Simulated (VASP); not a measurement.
Input of a VASP 6.6.1 run:

POSCAR

```
Sb4Mo
1.0
    6.4525264627      0.0000000000      0.1102070115
    3.2262632314     -6.5292192224      0.0551035058
    2.3785523103      0.0000000000     -6.3314172001
Mo Sb
2 8
Direct
    0.0531587252      0.8936825495      0.7500000000
    0.9468412748      0.1063174505      0.2500000000
    0.3473349446      0.8263063701      0.3351553292
    0.8263586853      0.8263063701      0.1648446708
    0.6526650554      0.1736936299      0.6648446708
    0.1736413147      0.1736936299      0.8351553292
    0.4747067613      0.5876407245      0.8029579046
    0.9376525143      0.5876407245      0.6970420954
    0.5252932387      0.4123592755      0.1970420954
    0.0623474857      0.4123592755      0.3029579046
```

Contents of INCAR.step1:

```
SYSTEM = Sb4Mo
  PREC = Accurate
  ENCUT = 520
  ISMEAR = -1
  SIGMA = 0.1
  LREAL = .False.
  LASPH = .True.
  NELM = 100
  NBANDS = 45
  GGA = PE
  ALGO = Normal
  EDIFF = 1E-4
  LWAVE = .True.
  LCHARG = .False.
```

INCAR.step2

```
SYSTEM = Sb4Mo
  PREC = Accurate
  ENCUT = 520
  EDIFF = 1E-7
  ISMEAR = -1
  SIGMA = 0.1
  LREAL = .False.
  LASPH = .True.
  NELM = 100
  ALGO = Normal
  ISIF = 2
  LWAVE = .False.
  LCHARG = .False.
  METAGGA = R2SCAN
  LMIXTAU = .True.
  NBANDS = 45
  ISTART = 1
```

Contents of KPOINTS:

```
Automatic mesh
0
Gamma
  4 4 3
  0 0 0
```

Potentials or basis: VASP PAW PBE potentials, release 64 (Mo_sv, Sb).

Run with:

```console
$ cat potpaw_PBE.64/Mo_sv/POTCAR potpaw_PBE.64/Sb/POTCAR > POTCAR
$ cp INCAR.step1 INCAR
$ mpirun -np 1 vasp_std > vasp.out
$ cp INCAR.step2 INCAR
$ mpirun -np 1 vasp_std > vasp.out
```

(1) Predict the band gap on the k mesh.

(2) What does it give for the largest force?

Results:

(1) zero (bands 34 and 35 overlap by 0.13 eV).

(2) 0.064 eV/Å.

Caveat: the PAW data sets were made with another functional, which shifts forces and pressure a little; spin-orbit coupling is left out, which moves the levels of the heavy elements.

Timing: the r2SCAN single point behind this (10 atoms in its input) took 14 min of wall time on one MPI rank of AMD EPYC 7R43 (Zen 3). The host was shared with other jobs.
